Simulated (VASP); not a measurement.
Hf8H:

```xyz
9
Lattice="0.0000 4.4861 4.4861 4.8406 0.0000 4.4861 4.8406 4.4861 0.0000" Properties=species:S:1:pos:R:3 pbc="T T T"
Hf    0.0000    0.0000    0.0000
Hf    2.5976    2.2430    0.0000
Hf    2.5976    0.0000    2.2430
Hf    4.8406    2.2430    2.2430
Hf    0.0000    2.2430    2.2430
Hf    2.5976    4.4861    2.2430
Hf    2.5976    2.2430    4.4861
Hf    4.8406    4.4861    4.4861
H     1.2988    1.1215    1.1215
```

```yaml
Program: VASP 6.6.1
Task: relaxation of cell and atoms
Functional: PBE
Potentials_or_basis: VASP PAW PBE potentials, release 64 (Hf_pv, H)
Cutoff: 600 eV
k_mesh: 4 × 4 × 4
Occupations: gaussian, width 0.1 eV
Spin: no spin polarisation
```

At the start: pressure -4.8 GPa; volume 21.65 Å³/atom.

Task: How do energy, volume and symmetry change on relaxing?

Result: Over 15 steps the energy falls by 35.6 meV/atom and the volume is 20.47 Å³/atom (-5.5 %); space group I-4m2 (No. 119, to 0.1 Å) before, F-43m (No. 216, to 0.1 Å).

Step by step:
```tsv
step	energy change (eV)	largest force (eV/Å)	pressure (GPa)	volume (Å³)
1	0.0000	0.1937	-4.76	194.83
2	-0.0257	0.3925	5.32	177.23
3	-0.1522	0.2442	0.15	185.41
4	-0.1795	0.2304	0.17	185.17
5	-0.2565	0.2433	0.26	184.42
6	-0.2678	0.5991	1.21	182.70
7	-0.2936	0.3467	0.56	183.60
8	-0.3133	0.1418	-0.29	184.88
9	-0.3143	0.0997	-0.50	185.23
10	-0.3175	0.0689	0.15	184.07
11	-0.3175	0.0679	0.13	184.15
12	-0.3186	0.0575	0.02	184.27
13	-0.3194	0.0562	-0.08	184.45
14	-0.3195	0.0608	-0.11	184.53
15	-0.3201	0.0132	0.11	184.21
```

Final structure:
```
Hf H
1.0
     0.00000    4.52261    4.52261
     4.50302    0.00000    4.52261
     4.50302    4.52261    0.00000
Hf H
8 1
Direct
  0.98581 0.00540 0.00540
  0.98708 0.00412 0.52172
  0.98708 0.52172 0.00412
  0.98636 0.51004 0.51004
  0.50340 0.00540 0.00540
  0.49172 0.00467 0.51188
  0.49172 0.51188 0.00467
  0.49357 0.51004 0.51004
  0.11584 0.13416 0.13416
```

Time and hardware: the PBE cell relaxation behind this (9 atoms in its input) took 33 min of wall time on one MPI rank of AMD EPYC 9R45 (Zen 5). Launch command: `mpirun -np 1 vasp_std > vasp.out`. The host was shared, so the time is rough.
